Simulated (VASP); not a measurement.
# MgS (I4/mmm) in VASP: single point with PBE

Aim: the single point of MgS with PBE.

Everything below comes from runs of VASP 6.6.1. Logs are shortened: lines on timing, memory, paths and dates and some standing lists are left out, and cuts for length are marked.

## (1) The cell of the first run

It takes space group I4/mmm (No. 139, tetragonal). The conventional cell has a = 3.796 Å, b = 3.796 Å, c = 5.121 Å, α = 90.00°, β = 90.00°, γ = 90.00°. Mg (site symmetry 4/mmm) has 6 S at 2.56 to 2.68 Å within 3.4 Å. S (site symmetry 4/mmm) has 6 Mg at 2.56 to 2.68 Å within 3.4 Å.

## (2) Single point, PBE

The input, INCAR:

```
  PREC = Accurate
  ENCUT = 600
  EDIFF = 1E-6
  ISMEAR = 0
  SIGMA = 0.1
  LREAL = F
  LASPH = T
  NELM = 120
  ALGO = Normal
  ISIF = 2
  LWAVE = F
  LCHARG = F
  GGA = PE
  NBANDS = 16
  GGA_COMPAT = F
```

The input, KPOINTS:

```
Automatic mesh
0
Gamma
  6 6 4
```

The input, POSCAR:

```
MgS
1.0
    3.7964270412      0.0000000000      0.0000000000
    0.0000000000      3.7964270412      0.0000000000
    0.0000000000      0.0000000000      5.1206819135
Mg S
2 2
Direct
    0.0000000000      0.0000000000      0.0000000000
    0.5000000000      0.5000000000      0.5000000000
    0.5000000000      0.5000000000      0.0000000000
    0.0000000000      0.0000000000      0.5000000000
```

Potentials or basis: VASP PAW PBE potentials, release 64 (Mg, S).

Started as:

```
> cat potpaw_PBE.64/Mg/POTCAR potpaw_PBE.64/S/POTCAR > POTCAR
> mpirun -np 1 vasp_std > vasp.out
```

OUTCAR:

```text
PREC = Accurate
   ENCUT = 600
   EDIFF = 1E-6
   ISMEAR = 0
   LREAL = F
   LASPH = T
   NELM = 120
   ISIF = 2
   GGA = PE

 ion  position               nearest neighbor table
   1  0.000  0.000  0.000-   4 2.56   4 2.56   3 2.68   3 2.68   3 2.68   3 2.68
   2  0.500  0.500  0.500-   3 2.56   3 2.56   4 2.68   4 2.68   4 2.68   4 2.68
   3  0.500  0.500  0.000-   2 2.56   2 2.56   1 2.68   1 2.68   1 2.68   1 2.68
   4  0.000  0.000  0.500-   1 2.56   1 2.56   2 2.68   2 2.68   2 2.68   2 2.68

  LATTYP: Found a simple tetragonal cell.
 ALAT       =     3.7964270412
 C/A-ratio  =     1.3488160994

  Lattice vectors:

 A1 = (   3.7964270412,   0.0000000000,   0.0000000000)
 A2 = (   0.0000000000,   3.7964270412,   0.0000000000)
 A3 = (   0.0000000000,   0.0000000000,   5.1206819135)

Analysis of symmetry for initial positions (statically):
=====================================================================
 Subroutine PRICEL returns following result:

  LATTYP: Found a body centered tetragonal cell.
 ALAT       =     3.7964270412
 C/A-ratio  =     1.3488160994

  Lattice vectors:

 A1 = (  -1.8982135206,  -1.8982135206,  -2.5603409567)
 A2 = (   1.8982135206,   1.8982135206,  -2.5603409568)
 A3 = (   1.8982135206,  -1.8982135206,   2.5603409567)

   2 primitive cells build up your supercell.

 Routine SETGRP: Setting up the symmetry group for a
 simple tetragonal supercell.

 Subroutine GETGRP returns: Found 16 space group operations
 (whereof 16 operations were pure point group operations)
 out of a pool of 16 trial point group operations.

The static configuration has the point symmetry D_4h.

Analysis of symmetry for dynamics (positions and initial velocities):
=====================================================================
 Subroutine PRICEL returns following result:

  LATTYP: Found a body centered tetragonal cell.
 ALAT       =     3.7964270412
 C/A-ratio  =     1.3488160994

  Lattice vectors:

 A1 = (  -1.8982135206,  -1.8982135206,  -2.5603409567)
 A2 = (   1.8982135206,   1.8982135206,  -2.5603409568)
 A3 = (   1.8982135206,  -1.8982135206,   2.5603409567)

   2 primitive cells build up your supercell.

 Routine SETGRP: Setting up the symmetry group for a
 simple tetragonal supercell.

 Subroutine GETGRP returns: Found 16 space group operations
 (whereof 16 operations were pure point group operations)
 out of a pool of 16 trial point group operations.

The dynamic configuration has the point symmetry D_4h.

 Subroutine INISYM returns: Found 16 space group operations
 (whereof 16 operations are pure point group operations),
 and found     2 'primitive' translations

----------------------------------------------------------------------------------------

                                     Primitive cell

  volume of cell :      36.9018

  direct lattice vectors                    reciprocal lattice vectors
    -1.898213521 -1.898213521 -2.560340957    -0.000000000 -0.263405562 -0.195286491
     1.898213521  1.898213521 -2.560340957     0.263405562  0.000000000 -0.195286491
     1.898213521 -1.898213521  2.560340957     0.263405562 -0.263405562  0.000000000

  length of vectors
     3.709686638  3.709686638  3.709686638     0.327901363  0.327901363  0.372511719

  position of ions in fractional coordinates (direct lattice)
     0.000000000  0.000000000  0.000000000
     0.500000000  0.500000000  0.000000000

  ion indices of the primitive-cell ions
   primitive index   ion index
                 1           1
                 2           4

----------------------------------------------------------------------------------------

 KPOINTS: Automatic mesh

Automatic generation of k-mesh.
 Grid dimensions read from file:
 generate k-points for:    6    6    4

 Generating k-lattice:

  Cartesian coordinates                     Fractional coordinates (reciprocal lattice)
     0.043900927  0.000000000  0.000000000     0.166666667  0.000000000  0.000000000
     0.000000000  0.043900927  0.000000000     0.000000000  0.166666667  0.000000000
     0.000000000  0.000000000  0.048821623     0.000000000  0.000000000  0.250000000

  Length of vectors
     0.043900927  0.043900927  0.048821623

  Shift w.r.t. Gamma in fractional coordinates (k-lattice)
     0.000000000  0.000000000  0.000000000

 Subroutine IBZKPT returns following result:
 ===========================================

 Found     30 irreducible k-points:

 Following reciprocal coordinates:
            Coordinates               Weight
  0.000000  0.000000  0.000000      1.000000
  0.166667  0.000000  0.000000      4.000000
  0.333333  0.000000  0.000000      4.000000
  0.500000  0.000000  0.000000      2.000000
  0.166667  0.166667  0.000000      4.000000
  0.333333  0.166667  0.000000      8.000000
[... 16 lines left out ...]
  0.333333  0.000000  0.500000      4.000000
  0.500000  0.000000  0.500000      2.000000
 [... further k-points ...]
   k-points           NKPTS =     30   k-points in BZ     NKDIM =     30   number of bands    NBANDS=     16
   number of dos      NEDOS =    301   number of ions     NIONS =      4
   total plane-waves  NPLWV =  37800
   dimension x,y,z NGX =    30 NGY =   30 NGZ =   42
   dimension x,y,z NGXF=    60 NGYF=   60 NGZF=   84
   ions per type =               2   2
   NGX,Y,Z   is equivalent  to a cutoff of  13.14, 13.14, 13.64 a.u.
   NGXF,Y,Z  is equivalent  to a cutoff of  26.27, 26.27, 27.27 a.u.
 SYSTEM =  unknown system
   PREC   = accura    normal or accurate (medium, high low for compatibility)
   ISTART =      0    job   : 0-new  1-cont  2-samecut
   ICHARG =      2    charge: 1-file 2-atom 10-const
   ISPIN  =      1    spin polarized calculation?
   LNONCOLLINEAR =      F non collinear calculations
   LSORBIT =      F    spin-orbit coupling
   LASPH  =      T    aspherical Exc in radial PAW
   ENCUT  =  600.0 eV  44.10 Ry    6.64 a.u.   7.58  7.58 10.23*2*pi/ulx,y,z
   NELM   =    120;   NELMIN=  2; NELMDL= -5     # of ELM steps
   EDIFF  = 0.1E-05   stopping-criterion for ELM
   LREAL  =      F    real-space projection
   EDIFFG = 0.1E-04   stopping-criterion for IOM
   NSW    =      0    number of steps for IOM
   IBRION =     -1    ionic relax: 0-MD 1-quasi-New 2-CG
   NFREE  =      0    steps in history (QN), initial steepest desc. (CG)
   ISIF   =      2    stress and relaxation
   ISYM   =      2    0-nonsym 1-usesym 2-fastsym
   POTIM  = 0.5000    time-step for ionic-motion
   TEBEG  =    0.0;   TEEND  =   0.0 temperature during run
   PSTRESS=    0.0 pullay stress
   NELECT =      16.0000    total number of electrons
   NUPDOWN=      -1.0000    fix difference up-down
   EMIN   =  10.00;   EMAX   =-10.00  energy-range for DOS
   EFERMI =   0.00;   METHOD = LEGACY
   ISMEAR =     0;   SIGMA  =   0.10  broadening in eV -4-tet -1-fermi 0-gaus
   EFERMI_NEDOS =   21; number of points for ismear=-14 and -15
   IALGO  =     38    algorithm
   IMIX   =      4    mixing-type and parameters
     AMIX     =   0.40;   BMIX     =  1.00
     AMIX_MAG =   1.60;   BMIX_MAG =  1.00
  volume/ion in A,a.u.               =      18.45       124.51
  Fermi-wavevector in a.u.,A,eV,Ry     =   0.983457  1.858465 13.159396  0.967188
  Thomas-Fermi vector in A             =   2.114617
   LORBIT       =      0    0 simple, 1 ext, 2 COOP (PROOUT), +10 PAW based schemes
   GGA     = PE    functional components
   LHFCALC =     F    Hartree Fock is set to
   AEXX    =    0.0000 exact exchange contribution
   IVDW    =     0    specifies the selected vdW correction
   LEPSILON=     F    determine dielectric tensor
   LRPA    =     F    only Hartree local field effects (RPA)
 non-spin polarized calculation
 Gauss-broadening in eV      SIGMA  =   0.10
  energy-cutoff  :      600.00
  volume of cell :       73.80
 maximum number of plane-waves:      2486
   NGX = 15   NGY = 15   NGZ = 21

 number of electron      15.9999998 magnetization

 Free energy of the ion-electron system (eV)
  ---------------------------------------------------
  ext. energy  EPLUGINS =         0.00000000
  ---------------------------------------------------
  free energy    TOTEN  =       -16.95698645 eV

  energy without entropy =      -16.95698645  energy(sigma->0) =      -16.95698645

 E-fermi :   3.8538     XC(G=0):  -9.4939

 val. band max:        3.3876259239   @ k =   0.0000   0.0000   0.0000
 cond. band min:       5.8701749266   @ k =   0.0000   0.0000   0.0000
 fundamental gap:      2.4825490027
 Fermi energy:         3.8537776567

 k-point     1 :       0.0000    0.0000    0.0000
  band No.  band energies     occupation
      1      -9.0972      2.00000
      2      -7.4700      2.00000
      3      -0.6065      2.00000
      4       1.6080      2.00000
      5       1.6080      2.00000
      6       3.1648      2.00000
[... 8 lines left out ...]
     15      13.2961      0.00000
     16      13.9009      0.00000

 k-point     2 :       0.1667    0.0000    0.0000
  band No.  band energies     occupation
      1      -8.9382      2.00000
      2      -7.4825      2.00000
      3      -0.4026      2.00000
      4       0.8680      2.00000
      5       1.7528      2.00000
      6       2.3565      2.00000
[... 8 lines left out ...]
     15      12.1254      0.00000
     16      13.4637      0.00000

 k-point     3 :       0.3333    0.0000    0.0000
  band No.  band energies     occupation
      1      -8.5129      2.00000
      2      -7.6117      2.00000
      3      -0.0148      2.00000
      4       0.1861      2.00000
      5       0.8761      2.00000
      6       2.0777      2.00000
[... 8 lines left out ...]
     15      12.0561      0.00000
     16      12.2388      0.00000
[... 362 lines left out ...]
 k-point    23 :       0.3333    0.0000    0.5000
  band No.  band energies     occupation
      1      -8.0345      2.00000
      2      -8.0345      2.00000
      3      -0.8206      2.00000
      4      -0.8206      2.00000
      5       2.6205      2.00000
      6       2.6205      2.00000
[... 8 lines left out ...]
     15      12.4896      0.00000
     16      12.4896      0.00000

 k-point    24 :       0.5000    0.0000    0.5000
  band No.  band energies     occupation
      1      -7.9067      2.00000
      2      -7.9067      2.00000
      3      -1.2745      2.00000
      4      -1.2745      2.00000
      5       2.7183      2.00000
      6       2.7183      2.00000
[... 8 lines left out ...]
     15      12.9315      0.00000
     16      12.9315      0.00000

 [... further k-points ...]

------------------------ aborting loop because EDIFF is reached ----------------------------------------

  FORCE on cell =-STRESS in cart. coord.  units (eV):
  Direction    XX          YY          ZZ          XY          YZ          ZX
  --------------------------------------------------------------------------------------
  -------------------------------------------------------------------------------------
  Total       -1.6000462     -1.6000462      0.2820790      0.0000000      0.0000000      0.0000000
  in kB      -34.7348305    -34.7348305      6.1235520      0.0000000      0.0000000      0.0000000
  external PRESSURE =     -21.1153697 kB  Pullay stress =       0.0000000 kB

 VOLUME and BASIS-vectors are now :
 -----------------------------------------------------------------------------
  energy-cutoff  :      600.00
  volume of cell :       73.80
      direct lattice vectors                 reciprocal lattice vectors
     3.796427041  0.000000000  0.000000000     0.263405562  0.000000000  0.000000000
     0.000000000  3.796427041  0.000000000     0.000000000  0.263405562  0.000000000
     0.000000000  0.000000000  5.120681914     0.000000000  0.000000000  0.195286491

 POSITION                                       TOTAL-FORCE (eV/Angst)
 -----------------------------------------------------------------------------------
      0.00000      0.00000      0.00000         0.000000     -0.000000     -0.000000
      1.89821      1.89821      2.56034         0.000000     -0.000000      0.000000
      1.89821      1.89821      0.00000        -0.000000      0.000000      0.000000
      0.00000      0.00000      2.56034         0.000000     -0.000000     -0.000000
 -----------------------------------------------------------------------------------
    total drift:                                0.000000      0.000000      0.000000

  FREE ENERGIE OF THE ION-ELECTRON SYSTEM (eV)
  ---------------------------------------------------
  free  energy   TOTEN  =       -16.9569864550 eV

  energy  without entropy=      -16.9569864550  energy(sigma->0) =      -16.95698645
```

Wall time 52 s (1 thread of Intel Xeon 8481C, shared host); peak memory 0.2 GiB.

Results:

* Free energy: -16.9570 eV
* Pressure: -2.1 GPa
* Band gap on the k mesh: 2.48 eV

A k mesh can miss the band edges.
